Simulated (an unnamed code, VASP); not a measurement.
# BiN: VASP beside the unnamed code

```xyz
2
Lattice="3.4936 0.0000 0.0000 -1.7468 3.0256 0.0000 0.0000 0.0000 3.2746" Properties=species:S:1:pos:R:3 pbc="T T T"
Bi    0.0000    0.0000    1.6373
N     1.7468    1.0085    0.0000
```

Change from the starting cell: species swapped into the AgPt type (P-6m2, No. 187).

Alike in both runs: functional PBE; k mesh 6 × 6 × 6; occupations gaussian, width 0.1 eV; no spin polarisation.

The unnamed code relaxed the structure, and its values are those at the end. VASP's run is a single point on that final structure, the one shown.

|  | VASP | unnamed code |
| --- | --- | --- |
| version | VASP 6.6.1 | unnamed code |
| potentials or method | VASP PAW PBE potentials, release 64 (Bi_d, N) | scalar-relativistic, plane waves, PAW |
| plane-wave cutoff (eV) | 520 | 420 |
| valence electrons in the cell | 20 | 20 |

|  | VASP | unnamed code | unnamed code less VASP |
| --- | --- | --- | --- |
| gap on the k mesh at the Fermi level (eV) | none | none | - |
| pressure (GPa) | -0.2 | -0.2 | +0.01 |

A gap of «none» marks a metal or a gap that the smearing closes. The functional is the same, so the differences come from potentials, cutoffs and numerics.

Neither program's run includes spin-orbit coupling.

Time and hardware:

- unnamed code: 6.8 s of wall time on 1 thread of an Arm Neoverse V2, started by `dft run input.yaml --threads 1 --pin off --max-ram 2048MiB --backend cpu --events-out ev --progress --plain --runs-dir out`.

Each time is that of a single run on a shared host, so it is rough. The unnamed code's time covers its whole relaxation, of 4 steps. The unnamed code was a development build.
